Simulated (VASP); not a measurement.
# TePb (Pm-3m) in VASP: a series of runs, part 2 of 2

VASP 6.6.1. The steps go on from the part before.

### 4 Relaxation of cell and atoms, PBEsol

This run uses another cell than the first one, of 32.05 Å³/atom.

INCAR

```
  PREC = Accurate
  ENCUT = 600
  EDIFF = 1E-7
  ISMEAR = -1
  SIGMA = 0.05
  LREAL = F
  LASPH = T
  NELM = 100
  ALGO = Normal
  ISIF = 3
  LWAVE = F
  LCHARG = F
  GGA = PS
  IBRION = 2
  NSW = 60
  EDIFFG = -0.01
```

KPOINTS

```
Automatic mesh
0
Gamma
  7 7 7
```

POSCAR

```
TePb
1.0
    4.0022870000      0.0000000000      0.0000000000
    0.0000000000      4.0022870000      0.0000000000
    0.0000000000      0.0000000000      4.0022870000
Pb Te
1 1
Direct
    0.0000000000      0.0000000000      0.0000000000
    0.5000000000      0.5000000000      0.5000000000
```

Potentials or basis: VASP PAW PBE potentials, release 64 (Pb_d, Te).

Started as:

```console
$ cat potpaw_PBE.64/Pb_d/POTCAR potpaw_PBE.64/Te/POTCAR > POTCAR
$ mpirun -np 1 vasp_std > vasp.out
```

OUTCAR:

```text
PREC = Accurate
   ENCUT = 600
   EDIFF = 1E-7
   ISMEAR = -1
   LREAL = F
   LASPH = T
   NELM = 100
   ISIF = 3
   GGA = PS
   IBRION = 2
   NSW = 60
   EDIFFG = -0.01

 ion  position               nearest neighbor table
   1  0.000  0.000  0.000-   2 3.47   2 3.47   2 3.47   2 3.47   2 3.47   2 3.47   2 3.47   2 3.47

   2  0.500  0.500  0.500-   1 3.47   1 3.47   1 3.47   1 3.47   1 3.47   1 3.47   1 3.47   1 3.47

  LATTYP: Found a simple cubic cell.
 ALAT       =     4.0022870000

  Lattice vectors:

 A1 = (   4.0022870000,   0.0000000000,   0.0000000000)
 A2 = (   0.0000000000,   4.0022870000,   0.0000000000)
 A3 = (   0.0000000000,   0.0000000000,   4.0022870000)

Analysis of symmetry for initial positions (statically):
=====================================================================
 Subroutine PRICEL returns:
 Original cell was already a primitive cell.

 Routine SETGRP: Setting up the symmetry group for a
 simple cubic supercell.

 Subroutine GETGRP returns: Found 48 space group operations
 (whereof 48 operations were pure point group operations)
 out of a pool of 48 trial point group operations.

The static configuration has the point symmetry O_h .

Analysis of symmetry for dynamics (positions and initial velocities):
=====================================================================
 Subroutine PRICEL returns:
 Original cell was already a primitive cell.

 Routine SETGRP: Setting up the symmetry group for a
 simple cubic supercell.

[... 146 lines left out ...]
  free energy    TOTEN  =        -7.82947547 eV

  energy without entropy =       -7.81497645  energy(sigma->0) =       -7.82222596

 E-fermi :   6.2117     XC(G=0):  -9.8336

 val. band max:        6.1555343645   @ k =   0.1429   0.1429   0.1429
 cond. band min:       6.2205201229   @ k =   0.4286   0.4286   0.2857
 fundamental gap:      0.0649857585
 Fermi energy:         6.2117408346

 k-point     1 :       0.0000    0.0000    0.0000
  band No.  band energies     occupation
      1     -10.8225      2.00000
      2     -10.8225      2.00000
      3     -10.7390      2.00000
      4     -10.7390      2.00000
      5     -10.7390      2.00000
      6      -5.9567      2.00000
      7      -0.5673      2.00000
      8       4.6546      2.00000
      9       4.6546      2.00000
     10       4.6546      2.00000
     11      10.1881      0.00000
     12      10.1881      0.00000
     13      11.4564      0.00000
     14      11.4564      0.00000
[... 392 lines left out ...]
--------------------------------------- Ionic step        3  -------------------------------------------

 number of electron      19.9999994 magnetization

 Free energy of the ion-electron system (eV)
  ---------------------------------------------------
  ext. energy  EPLUGINS =         0.00000000
  ---------------------------------------------------
  free energy    TOTEN  =        -7.86568261 eV

  energy without entropy =       -7.84935747  energy(sigma->0) =       -7.85752004

 E-fermi :   6.9417     XC(G=0): -10.1396

 val. band max:        6.9054619122   @ k =   0.4286   0.4286   0.2857
 cond. band min:       6.9917826638   @ k =   0.1429   0.1429   0.1429
 fundamental gap:      0.0863207516
 Fermi energy:         6.9417416676

 k-point     1 :       0.0000    0.0000    0.0000
  band No.  band energies     occupation
      1     -10.0085      2.00000
      2     -10.0085      2.00000
      3      -9.9057      2.00000
      4      -9.9057      2.00000
      5      -9.9057      2.00000
      6      -5.6396      2.00000
      7       0.4167      2.00000
      8       5.2682      2.00000
      9       5.2682      2.00000
     10       5.2682      2.00000
     11      10.8655      0.00000
     12      10.8655      0.00000
     13      12.6801      0.00000
     14      12.6801      0.00000
[... 350 lines left out ...]
  FREE ENERGIE OF THE ION-ELECTRON SYSTEM (eV)
  ---------------------------------------------------
  free  energy   TOTEN  =        -7.8656826078 eV

  energy  without entropy=       -7.8493574685  energy(sigma->0) =       -7.85752004

 reached required accuracy - stopping structural energy minimisation
```

OSZICAR:

```text
N       E                     dE             d eps       ncg     rms          rms(c)
DAV:   1     0.151574847231E+03    0.15157E+03   -0.10149E+04   560   0.154E+03
DAV:   2     0.267660398867E+01   -0.14890E+03   -0.14652E+03   578   0.342E+02
DAV:   3    -0.776827079060E+01   -0.10445E+02   -0.10125E+02   752   0.959E+01
[... 32 lines left out ...]
DAV:   5    -0.786568227819E+01    0.54517E-05   -0.62706E-05   626   0.787E-02    0.184E-02
DAV:   6    -0.786568173623E+01    0.54197E-06   -0.29931E-06   712   0.259E-02    0.675E-03
DAV:   7    -0.786568241604E+01   -0.67981E-06   -0.30773E-07   584   0.363E-03    0.129E-03
DAV:   8    -0.786568264213E+01   -0.22609E-06   -0.29616E-08   298   0.217E-03    0.518E-04
DAV:   9    -0.786568260783E+01    0.34295E-07   -0.12472E-08   280   0.123E-03
   3 F= -.78656826E+01 E0= -.78575200E+01  d E =-.362071E-01
```

Run time: 18 s. Hardware: 1 thread of Intel Xeon 6975P-C (Granite Rapids), shared host; peak memory 0.2 GiB.

Results:

```
Free energy                           : -7.8657 eV
Relaxed volume                        : 29.99 Å³/atom
Relaxed cell                          : a = 3.915 Å, b = 3.915 Å, c = 3.915 Å, α = 90.00°, β = 90.00°, γ = 90.00°
Space group after relaxing (to 0.1 Å) : Pm-3m (No. 221)
Energy gained by relaxing             : 18.1 meV/atom
Ionic steps                           : 3
Pressure after relaxing               : 0.0 GPa
Band gap on the k mesh                : zero (bands 10 and 11 overlap by 0.98 eV)
```

The path:
| step | energy change (eV) | largest force (eV/Å) | pressure (GPa) | volume (Å³) |
| --- | --- | --- | --- | --- |
| 1 | 0.0000 | 0.0000 | -2.66 | 64.11 |
| 2 | -0.0350 | 0.0000 | 0.56 | 59.30 |
| 3 | -0.0362 | 0.0000 | 0.01 | 59.99 |

Final structure:
```
CELL_PARAMETERS angstrom
3.91464 0.00000 0.00000
0.00000 3.91464 0.00000
0.00000 0.00000 3.91464
ATOMIC_POSITIONS crystal
Pb 0.00000 0.00000 0.00000
Te 0.50000 0.50000 0.50000
```

Caveat: the PAW data sets were made with another functional, which shifts forces and pressure a little; spin-orbit coupling is left out, which moves the levels of the heavy elements.

### 5 Single point, PBEsol, non-collinear spin, zero start, spin-orbit coupling

This run uses another cell than the first one, of 32.05 Å³/atom.

INCAR

```
SYSTEM = TePb
PREC     = Accurate       ! precision mode
ENCUT    = 520            ! plane-wave cutoff, eV
EDIFF    = 1E-6           ! SCF threshold, eV
ISMEAR   = -1             ! smearing method
SIGMA    = 0.05           ! smearing width, eV
LREAL    = .False.        ! projectors in reciprocal space
LASPH    = .True.         ! aspherical terms in the spheres
NELM     = 150            ! most SCF steps
ALGO     = Normal         ! electronic algorithm
ISIF     = 2              ! what is computed and relaxed
LWAVE    = .False.        ! write WAVECAR
LCHARG   = .True.         ! write CHGCAR
LNONCOLLINEAR= .True.         ! non-collinear magnetism
MAGMOM   = 0 0 0 0 0 0    ! initial moments
LORBIT   = 11             ! projections on sites
LSORBIT  = .True.         ! spin-orbit coupling
GGA_COMPAT= .False.      
LORBMOM  = .True.       
GGA      = PS             ! functional
LVHAR    = .True.       
NBANDS   = 32             ! bands
```

KPOINTS

```
Automatic mesh
0
Gamma
  5 5 5
  0 0 0
```

POSCAR is that of step 4.

Potentials or basis: VASP PAW PBE potentials, release 64 (Pb_d, Te).

Started as:

```console
$ cat potpaw_PBE.64/Pb_d/POTCAR potpaw_PBE.64/Te/POTCAR > POTCAR
$ mpirun -np 1 vasp_ncl > vasp.out
```

OUTCAR:

```text
SYSTEM = TePb
   PREC = Accurate
   ENCUT = 520
   EDIFF = 1E-6
   ISMEAR = -1
   LREAL = .False.
   LASPH = .True.
   NELM = 150
   ISIF = 2
   LNONCOLLINEAR = .True.
   LORBIT = 11
   LSORBIT = .True.
   GGA = PS

 ion  position               nearest neighbor table
   1  0.000  0.000  0.000-   2 3.47   2 3.47   2 3.47   2 3.47   2 3.47   2 3.47   2 3.47   2 3.47

   2  0.500  0.500  0.500-   1 3.47   1 3.47   1 3.47   1 3.47   1 3.47   1 3.47   1 3.47   1 3.47

  LATTYP: Found a simple cubic cell.
 ALAT       =     4.0022870000

  Lattice vectors:

 A1 = (   4.0022870000,   0.0000000000,   0.0000000000)
 A2 = (   0.0000000000,   4.0022870000,   0.0000000000)
 A3 = (   0.0000000000,   0.0000000000,   4.0022870000)

Analysis of symmetry for initial positions (statically):
=====================================================================
 Subroutine PRICEL returns:
 Original cell was already a primitive cell.

 Routine SETGRP: Setting up the symmetry group for a
 simple cubic supercell.

 Subroutine GETGRP returns: Found 48 space group operations
 (whereof 48 operations were pure point group operations)
 out of a pool of 48 trial point group operations.

The static configuration has the point symmetry O_h .

Analysis of symmetry for dynamics (positions and initial velocities):
=====================================================================
[... 597 lines left out ...]
     0.0000000     0.0000000     0.0000000     0.0000000     0.0000000     0.0000000     0.0000000
     0.0000000     0.0000000     0.0000000     0.0000000     0.0000000     0.0000000     0.0000000

 Ion:    2  E_soc:     -0.2307160
 l=   1
     0.0000000    -0.0384384    -0.0384384
    -0.0384384     0.0000000    -0.0384384
    -0.0384384    -0.0384384     0.0000000
 l=   2
     0.0000000     0.0000274     0.0000000     0.0000274    -0.0000416
     0.0000274     0.0000000    -0.0000312     0.0000274    -0.0000104
     0.0000000    -0.0000312     0.0000000    -0.0000312     0.0000000
     0.0000274     0.0000274    -0.0000312     0.0000000    -0.0000104
    -0.0000416    -0.0000104     0.0000000    -0.0000104     0.0000000
 l=   3
     0.0000000     0.0000000     0.0000000     0.0000000     0.0000000     0.0000000     0.0000000
     0.0000000     0.0000000     0.0000000     0.0000000     0.0000000     0.0000000     0.0000000
     0.0000000     0.0000000     0.0000000     0.0000000     0.0000000     0.0000000     0.0000000
     0.0000000     0.0000000     0.0000000     0.0000000     0.0000000     0.0000000     0.0000000
     0.0000000     0.0000000     0.0000000     0.0000000     0.0000000     0.0000000     0.0000000
     0.0000000     0.0000000     0.0000000     0.0000000     0.0000000     0.0000000     0.0000000
     0.0000000     0.0000000     0.0000000     0.0000000     0.0000000     0.0000000     0.0000000

 total charge

# of ion       s       p       d       tot
------------------------------------------
    1        1.439   0.562   9.825  11.826
    2        1.398   1.913   0.019   3.329
--------------------------------------------------
tot          2.837   2.475   9.844  15.155

 magnetization (x)

# of ion       s       p       d       tot
------------------------------------------
    1        0.000   0.000   0.000   0.000
    2        0.000  -0.000  -0.000   0.000
--------------------------------------------------
tot          0.000  -0.000  -0.000   0.000

 magnetization (y)

# of ion       s       p       d       tot
------------------------------------------
    1       -0.000  -0.000   0.000  -0.000
    2        0.000   0.000  -0.000   0.000
--------------------------------------------------
tot         -0.000   0.000   0.000  -0.000

 magnetization (z)

# of ion       s       p       d       tot
------------------------------------------
    1        0.000  -0.000   0.000   0.000
    2       -0.000  -0.000  -0.000  -0.000
--------------------------------------------------
tot          0.000  -0.000   0.000   0.000
```

Run time: 21 s. Hardware: 1 thread of Intel Xeon 6975P-C (Granite Rapids), shared host; peak memory 0.28 GiB.

Results:

* Free energy: -8.3866 eV
* Pressure: -2.6 GPa
* Net moment: 0.00 μB per cell
* Valence electrons inside the program's atomic spheres: Pb 11.83; Te 3.33

Moments on the atoms (μB; x, y, z):
```
Pb  0.00 0.00 0.00
Te  0.00 0.00 0.00
```

Caveat: the PAW data sets were made with another functional, which shifts forces and pressure a little.

### 6 Single point, PBEsol-based screened hybrid with 25 % exact exchange

This run uses another cell than the first one, of 30.64 Å³/atom.

POSCAR

```
TePb
1.0
    3.9427090506      0.0000000000      0.0000000000
    0.0000000000      3.9427090506      0.0000000000
    0.0000000000      0.0000000000      3.9427090506
Pb Te
1 1
Direct
    0.0000000000      0.0000000000      0.0000000000
    0.5000000000      0.5000000000      0.5000000000
```

INCAR.step1

```
SYSTEM = TePb
PREC = Accurate ; ENCUT = 520
EDIFF = 1E-5 ; ISMEAR = -1
SIGMA = 0.05 ; LREAL = .False.
LASPH = .True. ; NELM = 60
ALGO = Normal ; ISIF = 2
LWAVE = .True. ; LCHARG = .False.
GGA = PE ; NBANDS = 17
```

INCAR.step2

```
SYSTEM = TePb
PREC = Accurate ; ENCUT = 520
EDIFF = 1E-7 ; ISMEAR = -1
SIGMA = 0.05 ; LREAL = .False.
LASPH = .True. ; NELM = 60
ALGO = Normal ; ISIF = 2
LWAVE = .False. ; LCHARG = .False.
GGA = PS ; LHFCALC = .True.
AEXX = 0.25 ; HFSCREEN = 0.207
PRECFOCK = Normal ; ISTART = 1
NBANDS = 17
```

KPOINTS

```
Automatic mesh
0
Gamma
  4 4 4
  0 0 0
```

Potentials or basis: VASP PAW PBE potentials, release 64 (Pb_d, Te).

Started as:

```console
$ cat potpaw_PBE.64/Pb_d/POTCAR potpaw_PBE.64/Te/POTCAR > POTCAR
$ cp INCAR.step1 INCAR
$ mpirun -np 1 vasp_std > vasp.out
$ cp INCAR.step2 INCAR
$ mpirun -np 1 vasp_std > vasp.out
```

OUTCAR:

```text
SYSTEM = TePb
   PREC = Accurate
   ENCUT = 520
   EDIFF = 1E-7
   ISMEAR = -1
   LREAL = .False.
   LASPH = .True.
   NELM = 60
   ISIF = 2
   GGA = PS
   LHFCALC = .True.
   AEXX = 0.25
   HFSCREEN = 0.207
   PRECFOCK = Normal
   ISTART = 1

 ion  position               nearest neighbor table
   1  0.000  0.000  0.000-   2 3.41   2 3.41   2 3.41   2 3.41   2 3.41   2 3.41   2 3.41   2 3.41

   2  0.500  0.500  0.500-   1 3.41   1 3.41   1 3.41   1 3.41   1 3.41   1 3.41   1 3.41   1 3.41

  LATTYP: Found a simple cubic cell.
 ALAT       =     3.9427090506

  Lattice vectors:

 A1 = (   3.9427090506,   0.0000000000,   0.0000000000)
 A2 = (   0.0000000000,   3.9427090506,   0.0000000000)
 A3 = (   0.0000000000,   0.0000000000,   3.9427090506)

Analysis of symmetry for initial positions (statically):
=====================================================================
 Subroutine PRICEL returns:
 Original cell was already a primitive cell.

 Routine SETGRP: Setting up the symmetry group for a
 simple cubic supercell.

 Subroutine GETGRP returns: Found 48 space group operations
[... 155 lines left out ...]

  energy without entropy =       -8.85597625  energy(sigma->0) =       -8.86101606

 E-fermi :   6.7290     XC(G=0):  -8.2977

 val. band max:        6.6009104298   @ k =   0.5000   0.2500   0.0000
 cond. band min:       6.8680769995   @ k =   0.5000   0.2500   0.2500
 fundamental gap:      0.2671665696
 Fermi energy:         6.7289897844

 k-point     1 :       0.0000    0.0000    0.0000
  band No.  band energies     occupation
      1     -12.4991      2.00000
      2     -12.4991      2.00000
      3     -12.4050      2.00000
      4     -12.4050      2.00000
      5     -12.4050      2.00000
      6      -7.1720      2.00000
[... 177 lines left out ...]
      4     -12.3638      2.00000
      5     -12.3638      2.00000
      6      -4.0755      2.00000
[... 9 lines left out ...]
     16      21.7543      0.00000
     17      23.1035      0.00000

------------------------ aborting loop because EDIFF is reached ----------------------------------------

  FORCE on cell =-STRESS in cart. coord.  units (eV):
  Direction    XX          YY          ZZ          XY          YZ          ZX
  --------------------------------------------------------------------------------------
  -------------------------------------------------------------------------------------
  Total       -0.0641405     -0.0641405     -0.0641405      0.0000000     -0.0000000     -0.0000000
  in kB       -1.6767124     -1.6767124     -1.6767124      0.0000000     -0.0000000     -0.0000000
  external PRESSURE =      -1.6767124 kB  Pullay stress =       0.0000000 kB

 VOLUME and BASIS-vectors are now :
 -----------------------------------------------------------------------------
  energy-cutoff  :      520.00
  volume of cell :       61.29
      direct lattice vectors                 reciprocal lattice vectors
     3.942709051  0.000000000  0.000000000     0.253632715  0.000000000  0.000000000
     0.000000000  3.942709051  0.000000000     0.000000000  0.253632715  0.000000000
     0.000000000  0.000000000  3.942709051     0.000000000  0.000000000  0.253632715

 POSITION                                       TOTAL-FORCE (eV/Angst)
 -----------------------------------------------------------------------------------
      0.00000      0.00000      0.00000         0.000000      0.000000      0.000000
      1.97135      1.97135      1.97135         0.000000      0.000000      0.000000
 -----------------------------------------------------------------------------------
    total drift:                               -0.000001     -0.000001     -0.000000

  FREE ENERGIE OF THE ION-ELECTRON SYSTEM (eV)
  ---------------------------------------------------
  free  energy   TOTEN  =        -8.8660558749 eV

  energy  without entropy=       -8.8559762493  energy(sigma->0) =       -8.86101606
```

Run time: 6.3 min. Hardware: 1 thread of Intel Xeon 6975P-C (Granite Rapids), shared host; peak memory 0.28 GiB.

Results:

| Quantity | Value |
| --- | --- |
| Free energy | -8.8661 eV |
| Pressure | -0.2 GPa |
| Band gap on the k mesh | zero (bands 10 and 11 overlap by 1.41 eV) |

Caveat: the k points lie up to 0.40 Å⁻¹ apart, too coarse for converged energies and pressures of a metal; the PAW data sets were made with another functional, which shifts forces and pressure a little; spin-orbit coupling is left out, which moves the levels of the heavy elements.

### 7 Overview

```csv
task,level,spin,cell,k mesh,cutoff (eV),grid for exact exchange (PRECFOCK),share of exact exchange,screening parameter,gap on the mesh (eV),pressure (GPa),relaxed volume (Å³/atom)
single point,RPBE,off,"a = 4.053 Å, 2 atoms",7 × 7 × 7,520,-,-,-,none,-0.1,-
relaxation of cell and atoms,RPBE,off,"relaxed from a = 4.002 Å, 2 atoms",7 × 7 × 7,600,-,-,-,none,0.0,33.30
relaxation of cell and atoms,PBEsol,off,"relaxed from a = 4.002 Å, 2 atoms",7 × 7 × 7,600,-,-,-,none,0.0,29.99
single point,PBEsol,"non-collinear, zero start, SOC","a = 4.002 Å, 2 atoms",5 × 5 × 5,520,-,-,-,-,-2.6,-
single point,PBEsol-based screened hybrid with 25 % exact exchange,off,"a = 3.943 Å, 2 atoms",4 × 4 × 4,520,Normal,0.25,0.207 1/Å,none,-0.2,-
```

Alike in all rows: potentials or basis VASP PAW PBE potentials, release 64 (Pb_d, Te); smearing fermi-dirac 0.05 eV.

Caveats: some runs use coarse meshes; the PAW data sets were made with another functional, which shifts forces and pressure a little; spin-orbit coupling is left out, which moves the levels of the heavy elements (at least some runs); semilocal functionals underestimate gaps, and a narrow one can read as zero (at least some runs).

Absolute energies hang on the potentials; compare differences alone.

The gap in the log of VASP goes by the Fermi energy; the results here count the filled bands.